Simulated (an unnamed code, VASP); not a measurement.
MnHg: VASP beside the unnamed code

INCAR

```
ALGO = Normal
EDIFF = 1E-6
ENCUT = 520
GGA = PE
ISIF = 2
ISMEAR = -1
ISPIN = 2
LASPH = T
LCHARG = F
LMAXMIX = 4
LORBIT = 11
LREAL = F
LWAVE = F
MAGMOM = 4 0
NBANDS = 24
NELM = 150
PREC = Accurate
SIGMA = 0.05
```

KPOINTS

```
k-points
0
Gamma
  12 12 12
```

Contents of POSCAR:

```
MnHg
1.0
    2.9740097098      0.0000000000      0.0000000000
    0.0000000000      2.9740097098      0.0000000000
    0.0000000000      0.0000000000      2.9966223140
Mn Hg
1 1
Direct
    0.5000000000      0.5000000000      0.5000000000
    0.0000000000      0.0000000000      0.0000000000
```

Input for the unnamed code:

```yaml
crystal:
  lattice:
    - [2.9740097098, 0.0, 0.0]
    - [0.0, 2.9740097098, 0.0]
    - [0.0, 0.0, 2.996622314]
  atoms:
    - { symbol: Mn, position: [0.5, 0.5, 0.5], spin: 4.0 }
    - { symbol: Hg, position: [0.0, 0.0, 0.0] }
magnetization:
  spin_polarized: true
kpoints:
  mp_grid: { grid: [12, 12, 12] }
scf:
  occupations: { method: fermi_dirac, width: 0.05 }
  lower_state_search: "off"
hamiltonian:
  xc: pbe
  pseudopotentials: { kind: paw }
output:
  forces: true
  stress: true
  eigenvalues: true
  populations: true
```

Change from the starting cell: volume scaled by 0.74, PAW files.

Alike in both runs: task single point; functional PBE; k mesh 12 × 12 × 12; occupations fermi-dirac, width 0.05 eV; collinear spin.

```csv
,VASP,unnamed code
version,VASP 6.6.1,unnamed code
potentials or method,"VASP PAW PBE potentials, release 64 (Mn_pv, Hg)","PAW with the unnamed code's default frozen-core files, scalar-relativistic"
plane-wave cutoff (eV),520,420
valence electrons in the cell,25,35
```

VASP gave:

```
pressure (GPa)                                                : 55.1
traceless stress, the component that is largest in VASP (GPa) : 0.30
net moment per atom (μB)                                      : 1.40
size of the moment on the site where the two differ most (μB) : 2.79
```

Q: What did the unnamed code give for the same quantities?

A: Pressure (GPa): 52.3; traceless stress, the component that is largest in VASP (GPa): 0.36; net moment per atom (μB): 1.38; size of the moment on the site where the two differ most (μB): 2.72.

Site moments also hang on the region over which each program counts them. Both programs put the cell under a high pressure, so it lies far from rest at this level. With one functional, cell and mesh, what is left measures potentials, basis and numerics. VASP's potentials hold 25 valence electrons a cell and the unnamed code's 35, so a difference there can come from the potentials and not from the codes.

Neither program's run includes spin-orbit coupling.

Time and hardware:

- unnamed code: 20 s of wall time on 1 thread of an Arm Neoverse V1, started by `dft run input.yaml --threads 1 --pin off --max-ram 3072MiB --backend cpu --events-out ev --progress --plain --runs-dir out`.

Each run was timed once on a shared host, so it is rough. A time includes anything else that the run computed. The unnamed code was a development build. These times show the scale of the cost.
